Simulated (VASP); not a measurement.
**SnS2: single point with PBE+D3(BJ)**

SnS2, a slab with vacuum:

```
S Sn
1.0
     3.51800    0.00000    0.00000
    -1.75900    3.04668    0.00000
     0.00000    0.00000   31.91554
S Sn
2 1
Cartesian
  0.0000 0.0000 14.3582
  1.7590 1.0156 17.5582
  0.0000 2.0311 15.9582
```

```
Program                : VASP 6.6.1
Task                   : single point
Functional             : PBE
Dispersion             : D3(BJ)
Potentials or basis    : VASP PAW PBE potentials, release 64 (S, Sn_d)
Cutoff                 : 400 eV
k mesh                 : 9 × 9 × 1
Occupations            : gaussian, width 0.02 eV
Spin                   : no spin polarisation
Dipole correction      : yes
Further INCAR settings : ALGO = Normal; EDIFF = 1e-06; NBANDS = 20; NELMDL = -8
```

```json
{
 "Largest force": "0.782 eV/Å",
 "Band gap on the k mesh": "1.22 eV, indirect (least direct gap 1.68 eV)",
 "Dispersion energy per atom": "-0.247 eV",
 "Ionisation potential of the upper face": "6.21 eV"
}
```

Forces in eV/Å, atoms in the order of the input:
```
S    0.000  0.000  0.782
S    0.000  0.000 -0.782
Sn   0.000  0.000  0.000
```

Levels at points of the mesh, in eV from the valence-band top:
```
           k point  band 9  band 10  band 11  band 12  band 13  band 14  band 15  band 16  band 17  band 18
(0.00, 0.00, 0.00)   -1.84    -0.35    -0.35    -0.01    -0.01     2.45     4.20     5.72     5.72     5.86
```

It took 93 s on 1 thread of AMD EPYC 9R45 (Zen 5) (shared host), peak memory 0.31 GiB.

Caveat: spin-orbit coupling is left out, which moves the levels of the heavy elements.
